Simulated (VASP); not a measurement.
Write the native input for VASP 6.6.1 that does the following.

```yaml
Task: single point
Functional: LDA
Potentials_or_basis: VASP PAW LDA potentials, release 64 (C, Si)
Cutoff: 520 eV
k_mesh: 6 × 6 × 6
Occupations: gaussian, width 0.05 eV
Spin: no spin polarisation
Dipole_correction: no
Further_INCAR_settings: ALGO = Normal; EDIFF = 1e-06; NBANDS = 11
```

The structure of SiC lies in POSCAR:

```
SiC
1.0
    0.0000000000      2.3000000000      2.3000000000
    2.3000000000      0.0000000000      2.3000000000
    2.3000000000      2.3000000000      0.0000000000
C Si
1 1
Direct
    0.0000000000      0.0000000000      0.0000000000
    0.5000000000      0.5000000000      0.5000000000
```

The input as run:

INCAR

```
SYSTEM = SiC
PREC = Accurate
ENCUT = 520
EDIFF = 1E-6
ISMEAR = 0
SIGMA = 0.05
LREAL = .FALSE.
LASPH = .TRUE.
NELM = 60
ALGO = Normal
ISIF = 2
LWAVE = .FALSE.
LCHARG = .FALSE.
GGA = CA
NBANDS = 11
```

KPOINTS

```
Automatic mesh
0
G
  6 6 6
  0 0 0
```

Potentials or basis: VASP PAW LDA potentials, release 64 (C, Si).

The run is started by

```bash
$ cat potpaw_LDA.64/C/POTCAR potpaw_LDA.64/Si/POTCAR > POTCAR
$ mpirun -np 1 vasp_std > vasp.out
```

Results of the run:

```json
{"Pressure": "-42.4 GPa", "Band gap on the k mesh": "zero (bands 4 and 5 overlap by 3.15 eV)"}
```

Caveat: the k points lie up to 0.39 Å⁻¹ apart, too coarse for converged energies and pressures of a metal.

It took 6.9 s on 1 thread of Intel Xeon 8259CL, on a shared host, peak memory 0.09 GiB.
